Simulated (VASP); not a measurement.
Input of a VASP 6.6.1 run:

INCAR

```
PREC = Accurate ; ENCUT = 500
EDIFF = 1E-6 ; ISMEAR = 0
SIGMA = 0.01 ; LREAL = F
LASPH = T ; NELM = 120
ALGO = Normal ; ISIF = 2
LWAVE = F ; LCHARG = F
GGA = PE ; NBANDS = 26
GGA_COMPAT = F
```

File KPOINTS:

```
Automatic mesh
0
Gamma
  4 4 4
```

The input POSCAR:

```
GaP
1.0
    3.8937924169      0.0000000000      0.0000000000
    0.0000000000      5.5066540450      0.0000000000
    0.0000000000      0.0000000000      3.8927255756
Ga P
2 2
Direct
    0.0000000000      0.0000000000      0.0000000000
    0.5000000000      0.5000000000      0.5000000000
    0.0000000000      0.2500000000      0.5000000000
    0.5000000000      0.7500000000      0.0000000000
```

Potentials or basis: VASP PAW PBE potentials, release 64 (Ga_d, P).

Run with:

```sh
$ cat potpaw_PBE.64/Ga_d/POTCAR potpaw_PBE.64/P/POTCAR > POTCAR
$ mpirun -np 1 vasp_std > vasp.out
```

Question: What does it give for the band gap on the k mesh?

Answer: 1.57 eV.

Question: Estimate the pressure.

Answer: 0.1 GPa.

Stress tensor (GPa, compression positive):
```
 0.36  0.00  0.00
 0.00 -0.52  0.00
 0.00  0.00  0.40
```

A k mesh can miss the band edges.

Cost: the PBE single point behind this (4 atoms in its input) took 36 s of wall time on one MPI rank of Intel Xeon (Emerald Rapids). The host was shared with other jobs.
